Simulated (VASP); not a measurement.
A run of VASP 6.6.1:

File INCAR:

```
PREC     = Accurate       # precision mode
ENCUT    = 600            # plane-wave cutoff, eV
EDIFF    = 1E-6           # SCF threshold, eV
ISMEAR   = -1             # smearing method
SIGMA    = 0.05           # smearing width, eV
LREAL    = False          # projectors in reciprocal space
LASPH    = True           # aspherical terms in the spheres
NELM     = 120            # most SCF steps
ALGO     = Normal         # electronic algorithm
ISIF     = 2              # what is computed and relaxed
LWAVE    = False          # write WAVECAR
LCHARG   = True           # write CHGCAR
GGA      = CA             # functional
LELF     = True           # ELF
LVHAR    = True         
NBANDS   = 15             # bands
GGA_COMPAT= False
```

KPOINTS

```
regular mesh
0
Gamma
  8 8 8
```

POSCAR

```
BaO
1.0
    0.0000000000      2.7500000000      2.7500000000
    2.7500000000      0.0000000000      2.7500000000
    2.7500000000      2.7500000000      0.0000000000
Ba O
1 1
Direct
    0.0000000000      0.0000000000      0.0000000000
    0.5000000000      0.5000000000      0.5000000000
```

Potentials or basis: VASP PAW LDA potentials, release 64 (Ba_sv, O).

Run with:

```sh
$ cat potpaw_LDA.64/Ba_sv/POTCAR potpaw_LDA.64/O/POTCAR > POTCAR
$ mpirun -np 1 vasp_std > vasp.out
```

Hardware: 1 thread of Intel(R) Xeon(R) 6975P-C (Granite Rapids) (shared host).

Q: How long does it take, and how much memory?

A: It took 8.1 s on 1 thread of Intel(R) Xeon(R) 6975P-C (Granite Rapids), with other jobs on the host, peak memory 0.16 GiB. Counts: scf iterations 13, k points 29.
